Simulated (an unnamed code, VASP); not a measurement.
**Ag: VASP beside the unnamed code**

File INCAR:

```
SYSTEM = Ag
ALGO = Normal
EDIFF = 1E-6
ENCUT = 400
GGA_COMPAT = .FALSE.
ISIF = 2
ISMEAR = 1
LASPH = .TRUE.
LCHARG = .FALSE.
LREAL = .FALSE.
LWAVE = .FALSE.
NBANDS = 96
NELM = 120
PREC = Accurate
SIGMA = 0.1
```

The input KPOINTS:

```
k-points
0
G
  3 3 3
  0 0 0
```

POSCAR

```
Ag
1.0
   -4.1487451000      4.1487451000      4.1487451000
    4.1487451000     -4.1487451000      4.1487451000
    4.1487451000      4.1487451000     -4.1487451000
Ag
15
Direct
    0.1238199500      0.2487006100      0.1243708000
   -0.0232849300      0.2487104200      0.7205328600
    0.0171104400      0.5000117400      0.4821586400
    0.0007234800      0.7489323700      0.2476302400
    0.2318033700     -0.0029021800      0.7651528800
    0.2737449700      0.2487121500      0.5279485500
    0.2488557400      0.7485718300     -0.0005751200
    0.4874738400     -0.0263986100      0.4856532300
    0.5276818600      0.2487152100      0.2716781300
    0.4834098600      0.5003179300      0.0167620400
    0.5005062100      0.7484935900      0.7474082900
    0.7657970800     -0.0025963100      0.2308534900
    0.7207145500      0.2487127700     -0.0255898000
    0.7625883100      0.5238292100      0.7607688800
    0.7489924700      0.7488483700      0.4995586700
```

Input for the unnamed code:

```yaml
crystal:
  lattice:
    - [-4.1487451, 4.1487451, 4.1487451]
    - [4.1487451, -4.1487451, 4.1487451]
    - [4.1487451, 4.1487451, -4.1487451]
  atoms:
    - { symbol: Ag, position: [0.12381995, 0.24870061, 0.1243708] }
    - { symbol: Ag, position: [-0.02328493, 0.24871042, 0.72053286] }
    - { symbol: Ag, position: [0.01711044, 0.50001174, 0.48215864] }
    - { symbol: Ag, position: [0.00072348, 0.74893237, 0.24763024] }
    - { symbol: Ag, position: [0.23180337, -0.00290218, 0.76515288] }
    - { symbol: Ag, position: [0.27374497, 0.24871215, 0.52794855] }
    - { symbol: Ag, position: [0.24885574, 0.74857183, -0.00057512] }
    - { symbol: Ag, position: [0.48747384, -0.02639861, 0.48565323] }
    - { symbol: Ag, position: [0.52768186, 0.24871521, 0.27167813] }
    - { symbol: Ag, position: [0.48340986, 0.50031793, 0.01676204] }
    - { symbol: Ag, position: [0.50050621, 0.74849359, 0.74740829] }
    - { symbol: Ag, position: [0.76579708, -0.00259631, 0.23085349] }
    - { symbol: Ag, position: [0.72071455, 0.24871277, -0.0255898] }
    - { symbol: Ag, position: [0.76258831, 0.52382921, 0.76076888] }
    - { symbol: Ag, position: [0.74899247, 0.74884837, 0.49955867] }
basis:
  ecutwfc: 420
  xc_grid: 2
hamiltonian:
  xc: lda
  pseudopotentials: { kind: paw, paw: { folder: soft_1 } }
kpoints:
  mp_grid: { grid: [3, 3, 3] }
scf:
  occupations: { method: methfessel_paxton, width: 0.1 }
  max_iter: 160
output:
  forces: true
  eigenvalues: true
checkpoint:
  write: "../q0.top.lda.run"
  compress: false
  write_wavefunctions: false
  write_every: 100000
```

Alike in both runs: task single point; functional LDA; k mesh 3 × 3 × 3; occupations methfessel-paxton of order 1, width 0.1 eV; no spin polarisation.

```csv
,VASP,unnamed code
version,VASP 6.6.1,unnamed code
potentials or method,"VASP PAW LDA potentials, release 64 (Ag)",plane-wave PAW DFT
plane-wave cutoff (eV),400,420
valence electrons in the cell,165,285
```

```csv
,VASP,unnamed code,unnamed code less VASP
rms of the force components (eV/Å),0.040,0.041,+0.0003
```

The unnamed code warns that its potentials were made for another functional, while VASP's fit it. LDA's correlation is that of Perdew and Zunger in VASP and of Perdew and Wang (1992) in the unnamed code. Atom by atom the forces differ by 0.001 eV/Å (rms over components). VASP's potentials hold 165 valence electrons a cell and the unnamed code's 285, so a difference there can come from the potentials and not from the codes. The unnamed code's warnings: near symmetry operation missed by atoms.

How long it took:

- unnamed code: 2.8 s of wall time on 1 NVIDIA H100 GPU, with 2 threads of an AMD EPYC 7R13 (Zen 3).

Each run was timed once on a host shared with other jobs, which can slow it. A run may also have computed things that aren't shown. The unnamed code was a development build.
